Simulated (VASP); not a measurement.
Runs of VASP 6.6.1 on TiO2. The structure is that of space group P4_2/mnm (No. 136), or close to it. The cells are those of the table. 

| cell | gap on the mesh (eV) | pressure (GPa) | largest force (eV/Å) |
| --- | --- | --- | --- |
| a = 4.432, b = 4.432, c = 3.111 Å, 6 atoms | 2.45 | 16.4 | 0.02 |
| a = 4.501, b = 4.501, c = 3.060 Å, 6 atoms | 2.39 | 13.2 | (c) |
| a = 4.849, b = 4.849, c = 2.937 Å, 6 atoms | 2.39 | (a) | 0.26 |
| a = 4.432, b = 4.432, c = 3.087 Å, 6 atoms | 2.46 | (b) | 0.01 |

Alike in all rows: task single point; level PBE+U; potentials or basis VASP PAW PBE potentials, release 64 (Ti_sv, O); no spin polarisation; Ti d U = 4.0 eV; k mesh 6 × 6 × 10; cutoff (eV) 520; smearing gaussian 0.02 eV.

Problem. Fill in the values left out.

Solution. (a) -4.6; (b) 18.9; (c) 0.10.

A k mesh can miss the band edges.

Cost: 4 timed runs behind this (PBE+U single point; inputs of 6 atoms) took 71 s to 3.3 min of wall time each, on one MPI rank of AMD EPYC 7R13 or Intel Xeon 6975P-C. Launch command: `mpirun -np 1 vasp_std > vasp.out`. The hosts were shared, so the times are rough.
